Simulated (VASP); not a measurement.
Write the native input for VASP 6.6.1 that does the following.

```yaml
Task: single point
Functional: PBE
Potentials_or_basis: VASP PAW PBE potentials, release 64 (Hf_pv, B)
Cutoff: 520 eV
k_mesh: 15 × 15 × 12
Occupations: gaussian, width 0.1 eV
Spin: no spin polarisation
Dipole_correction: no
k_mesh_for_the_DOS: 23 × 23 × 18
Occupations_for_the_DOS: tetrahedron
Further_INCAR_settings: ALGO = Normal; EDIFF = 1e-06; NBANDS = 15
```

Crystal: HfB2.

```xyz
3
Lattice="3.1451 0.0000 0.0000 -1.5725 2.7237 0.0000 0.0000 0.0000 3.4873" Properties=species:S:1:pos:R:3 pbc="T T T"
Hf    0.0000    0.0000    0.0000
B     0.0000    1.8158    1.7436
B     1.5725    0.9079    1.7436
```

These files were run (other wordings do the same):

POSCAR

```
HfB2
1.0
    3.1450633527      0.0000000000      0.0000000000
   -1.5725316764      2.7237047600      0.0000000000
    0.0000000000      0.0000000000      3.4872976977
Hf B
1 2
Direct
    0.0000000000      0.0000000000      0.0000000000
    0.3333333333      0.6666666667      0.5000000000
    0.6666666667      0.3333333333      0.5000000000
```

INCAR.step1

```
SYSTEM = HfB2
ALGO     = Normal         ! electronic algorithm
EDIFF    = 1E-6           ! SCF threshold, eV
ENCUT    = 520            ! plane-wave cutoff, eV
GGA      = PE             ! functional
ISIF     = 2              ! what is computed and relaxed
ISMEAR   = 0              ! smearing method
LASPH    = .TRUE.         ! aspherical terms in the spheres
LCHARG   = .TRUE.         ! write CHGCAR
LMAXMIX  = 4              ! l up to which the mixer works
LREAL    = .FALSE.        ! projectors in reciprocal space
LWAVE    = .FALSE.        ! write WAVECAR
NBANDS   = 15             ! bands
NELM     = 80             ! most SCF steps
PREC     = Accurate       ! precision mode
SIGMA    = 0.1            ! smearing width, eV
```

KPOINTS.step1

```
k-points
0
G
  15 15 12
  0 0 0
```

INCAR.step2

```
SYSTEM = HfB2
ALGO     = Normal         ! electronic algorithm
EDIFF    = 1E-6           ! SCF threshold, eV
ENCUT    = 520            ! plane-wave cutoff, eV
GGA      = PE             ! functional
ICHARG   = 11             ! starting density
ISIF     = 2              ! what is computed and relaxed
ISMEAR   = -5             ! smearing method
LASPH    = .TRUE.         ! aspherical terms in the spheres
LCHARG   = .FALSE.        ! write CHGCAR
LMAXMIX  = 4              ! l up to which the mixer works
LORBIT   = 10             ! projections on sites
LREAL    = .FALSE.        ! projectors in reciprocal space
LWAVE    = .FALSE.        ! write WAVECAR
NBANDS   = 15             ! bands
NEDOS    = 1001           ! points of the DOS
NELM     = 80             ! most SCF steps
PREC     = Accurate       ! precision mode
SIGMA    = 0.1            ! smearing width, eV
```

KPOINTS.step2

```
k-points
0
G
  23 23 18
  0 0 0
```

Potentials or basis: VASP PAW PBE potentials, release 64 (Hf_pv, B).

Run with:

```console
$ cat potpaw_PBE.64/Hf_pv/POTCAR potpaw_PBE.64/B/POTCAR > POTCAR
$ cp INCAR.step1 INCAR
$ cp KPOINTS.step1 KPOINTS
$ mpirun -np 1 vasp_std > vasp.out
$ cp INCAR.step2 INCAR
$ cp KPOINTS.step2 KPOINTS
$ mpirun -np 1 vasp_std > vasp.out
```

Results of the run:

| Item | Value |
| --- | --- |
| Valence electrons inside the program's atomic spheres | Hf 8.70; B 1.93 |

It took 3.7 min on 1 thread of AMD EPYC 7R43 64-Core Processor (Zen 3), on a shared host, peak memory 0.32 GiB.
